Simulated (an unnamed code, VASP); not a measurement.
**Two plane-wave programs on NaB**

File INCAR:

```
  PREC = Accurate
  ENCUT = 520
  EDIFF = 1E-6
  ISMEAR = -1
  SIGMA = 0.15
  LREAL = False
  LASPH = True
  NELM = 80
  ALGO = Normal
  ISIF = 2
  LWAVE = False
  LCHARG = False
  GGA = PE
  NBANDS = 12
```

Contents of KPOINTS:

```
Automatic mesh
0
Gamma
  6 6 6
```

File POSCAR:

```
NaB
1.0
   -0.0491500000      2.7653000000      2.6300700000
    2.6486400000     -0.0261400000      2.6070700000
    2.6305600000      2.7242100000     -0.0080600000
Na B
1 1
Direct
    0.9879100000      0.0027100000      0.0092500000
    0.4998852034      0.4675937252      0.5248009022
```

Input for the unnamed code:

```yaml
crystal:
  lattice:
    - [-0.04915, 2.7653, 2.63007]
    - [2.64864, -0.02614, 2.60707]
    - [2.63056, 2.72421, -0.00806]
  atoms:
    - { symbol: Na, position: [0.98791, 0.00271, 0.00925] }
    - { symbol: B, position: [0.4998852034374086, 0.4675937252420916, 0.5248009021743413] }
basis:
  ecutwfc: 540.0
  xc_grid: 2
kpoints:
  mp_grid:
    grid: [6, 6, 6]
hamiltonian:
  xc: pbe
scf:
  convergence:
    dr2_threshold: 1.0e-09
  occupations:
    method: fermi_dirac
    width: 0.15
output:
  forces: true
  stress: true
```

Alike in both runs: task single point; functional PBE; k mesh 6 × 6 × 6; occupations fermi-dirac, width 0.15 eV; no spin polarisation.

```csv
,VASP,unnamed code
version,VASP 6.6.1,unnamed code
potentials or method,"VASP PAW PBE potentials, release 64 (Na_pv, B), cutoff 520 eV","plane waves, PAW"
valence electrons in the cell,10,12
```

|  | VASP | unnamed code | unnamed code less VASP |
| --- | --- | --- | --- |
| pressure (GPa) | 0.7 | 0.7 | -0.05 |
| traceless stress, the component that is largest in VASP (GPa) | -1.95 | -1.94 | +0.012 |
| rms of the force components (eV/Å) | 0.148 | 0.148 | -0.0007 |

Atom by atom the forces differ by 0.001 eV/Å (rms over components). With one functional, cell and mesh, what is left measures potentials, basis and numerics. VASP's potentials hold 10 valence electrons a cell and the unnamed code's 12, so a difference there can come from the potentials and not from the codes. The unnamed code's warnings: stress scf threshold loose.

Time and hardware:

|  | unnamed code | VASP |
| --- | --- | --- |
| wall time | 3.3 s | not given |
| run on | 1 thread | 1 core |
| processor | Arm Neoverse V2 | AMD EPYC 7R13 |
| launch command | not recorded | `mpirun -np 1 vasp_std > vasp.out` |

Each run was timed once on a host shared with other jobs, which can slow it. A run may also have computed things that aren't shown. The unnamed code was a development build. These times show the scale of the cost.
